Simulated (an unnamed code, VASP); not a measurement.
# Be3OsC2 in VASP and in the unnamed code

```
CELL_PARAMETERS angstrom
4.59242 0.00000 0.00000
-2.29621 3.97715 0.00000
0.00000 0.00000 5.16492
ATOMIC_POSITIONS crystal
Be 0.50000 0.00000 0.50000
Be 0.00000 0.50000 0.50000
Be 0.50000 0.50000 0.50000
Os 0.00000 0.00000 0.50000
C 0.00000 0.00000 0.12641
C 0.00000 0.00000 0.87359
```

Alike in both runs: functional PBE; k mesh 12 × 12 × 8; occupations gaussian, width 0.1 eV; no spin polarisation.

The unnamed code relaxed the structure, and its values are those at the end. VASP's run is a single point on that final structure, the one shown.

|  | VASP | unnamed code |
| --- | --- | --- |
| version | VASP 6.6.1 | unnamed code |
| potentials or method | VASP PAW PBE potentials, release 64 (Be, Os_sv_GW, C) | scalar-relativistic, plane waves, PAW |
| plane-wave cutoff (eV) | 700 | 420 |
| valence electrons in the cell | 30 | 30 |

```tsv
	VASP	unnamed code	unnamed code less VASP
gap on the k mesh at the Fermi level (eV)	none	none	-
pressure (GPa)	-0.1	0.0	+0.06
rms of the force components (eV/Å)	0.020	0.002	-0.0182
```

A gap of «none» marks a metal or a gap that the smearing closes. With one functional, cell and mesh, what is left measures potentials, basis and numerics.

Spin-orbit coupling is off throughout.

How long it took:

|  | VASP | unnamed code |
| --- | --- | --- |
| wall time | not given | 101 s |
| run on | 1 core | 1 thread |
| processor | Intel Xeon Platinum 8488C (Sapphire Rapids) | Arm Neoverse N1 |
| launch command | `mpirun -np 1 vasp_std > vasp.out` | `dft run input.yaml --threads 1 --pin off --max-ram 2560MiB --backend cpu --events-out ev --progress --plain --runs-dir out` |

Each run was timed once on a host shared with other jobs, which can slow it. The unnamed code's time covers its whole relaxation, of 4 steps. The unnamed code was a development build. These times show the scale of the cost.
